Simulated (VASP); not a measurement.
A run of VASP 6.6.1 is set up as follows.

The input INCAR:

```
PREC     = Accurate       # precision mode
ENCUT    = 600            # plane-wave cutoff, eV
EDIFF    = 1E-6           # SCF threshold, eV
ISMEAR   = 0              # smearing method
SIGMA    = 0.05           # smearing width, eV
LREAL    = F              # projectors in reciprocal space
LASPH    = T              # aspherical terms in the spheres
NELM     = 120            # most SCF steps
ALGO     = Normal         # electronic algorithm
ISIF     = 2              # what is computed and relaxed
LWAVE    = F              # write WAVECAR
LCHARG   = F              # write CHGCAR
GGA      = PE             # functional
NBANDS   = 14             # bands
GGA_COMPAT= F
```

File KPOINTS:

```
regular mesh
0
Gamma
  8 8 8
```

POSCAR

```
NaF
1.0
    0.0000000000      2.3233012604      2.3233012604
    2.3233012604      0.0000000000      2.3233012604
    2.3233012604      2.3233012604      0.0000000000
Na F
1 1
Direct
    0.0000000000      0.0000000000      0.0000000000
    0.5000000000      0.5000000000      0.5000000000
```

Potentials or basis: VASP PAW PBE potentials, release 64 (Na_pv, F).

Run with:

```bash
$ cat potpaw_PBE.64/Na_pv/POTCAR potpaw_PBE.64/F/POTCAR > POTCAR
$ mpirun -np 1 vasp_std > vasp.out
```

Predict the pressure.

1.5 GPa.

Predict the band gap on the k mesh.

6.26 eV.

A hybrid or GW would open this gap; PBE tends to underestimate it.

Time and hardware: a run of the PBE single point behind this (2 atoms in its input) took 5.5 s (wall time) on one MPI rank of AMD EPYC 9R45 (Zen 5). The host was shared with other jobs.
